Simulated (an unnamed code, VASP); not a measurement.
Two plane-wave programs on CdTe

File POSCAR:

```
CdTe
1.0
    0.0163997756      3.2799551159      3.2799551159
    3.2799551159      0.0163997756      3.2799551159
    3.2963548915      3.2963548915      0.0000000000
Cd Te
1 1
Direct
    0.0009837482      0.0009837482     -0.0009837482
    0.2490162518      0.2490162518      0.2509837482
```

INCAR.step1

```
  PREC = Accurate
  ENCUT = 520
  ISMEAR = 0
  SIGMA = 0.01
  LREAL = False
  LASPH = True
  NELM = 80
  NBANDS = 16
  GGA = PE
  ALGO = Normal
  EDIFF = 1E-4
  LWAVE = True
  LCHARG = False
```

Contents of INCAR.step2:

```
  PREC = Accurate
  ENCUT = 520
  EDIFF = 1E-6
  ISMEAR = 0
  SIGMA = 0.01
  LREAL = False
  LASPH = True
  NELM = 80
  ALGO = Normal
  ISIF = 2
  LWAVE = False
  LCHARG = True
  METAGGA = R2SCAN
  LMIXTAU = True
  LELF = True
  LVHAR = True
  NBANDS = 16
  ISTART = 1
```

The input KPOINTS:

```
Automatic mesh
0
Gamma
  6 6 6
```

Input for the unnamed code:

```yaml
crystal:
  lattice:
    - [0.0163997756, 3.2799551159, 3.2799551159]
    - [3.2799551159, 0.0163997756, 3.2799551159]
    - [3.2963548915, 3.2963548915, 0.0]
  atoms:
    - { symbol: Cd, position: [0.0009837482, 0.0009837482, -0.0009837482] }
    - { symbol: Te, position: [0.2490162518, 0.2490162518, 0.2509837482] }
kpoints:
  mp_grid: { grid: [6, 6, 6] }
  band_path:
    path:
      - [0.0, 0.0, 0.0]
      - [-0.5, -0.5, 0.0]
      - [-0.375, -0.375, 0.25]
      - [-0.375, 0.0, 0.375]
      - [0.0, 0.0, 0.5]
      - [-0.5, -0.25, 0.25]
    npoints: 1
hamiltonian:
  xc: r2scan
scf:
  occupations: { method: fixed }
  n_extra_bands: 4
output:
  forces: true
  stress: true
  eigenvalues: true
  write_density: true
  write_potential: true
  elf: true
  volumetric_format: npy
```

Change from the starting cell: shear_xy strain +1.0%.

Alike in both runs: task single point; functional r2SCAN; k mesh 6 × 6 × 6; no spin polarisation.

|  | VASP | unnamed code |
| --- | --- | --- |
| version | VASP 6.6.1 | unnamed code |
| potentials or method | VASP PAW PBE potentials, release 64 (Cd, Te) | plane waves, PAW |
| plane-wave cutoff (eV) | 520 | 500 |
| occupations | gaussian, width 0.01 eV | fixed |
| valence electrons in the cell | 18 | 36 |

```csv
,VASP,unnamed code,unnamed code less VASP
gap on the k mesh at the Fermi level (eV),1.13,1.13,+0.008
pressure (GPa),0.1,0.0,-0.11
"traceless stress, the component that is largest in VASP (GPa)",-0.20,-0.20,+0.002
```

VASP's potentials were made for PBE, not for r2SCAN. VASP's potentials hold 18 valence electrons a cell and the unnamed code's 36, so a difference there can come from the potentials and not from the codes.

Spin-orbit coupling is off throughout.

Cost of the runs:

- unnamed code: 2.3 s of wall time on 4 threads of an Intel Xeon 6975P-C (Granite Rapids), started by `dft run input.yaml --threads 4 --pin off --max-ram 4608MiB --backend cpu --events-out ev --progress --plain --runs-dir out`.

Each time is that of a single run on a host shared with other jobs, which can slow it. A run may also have computed things that aren't shown. The unnamed code was a development build. These times show the scale of the cost.
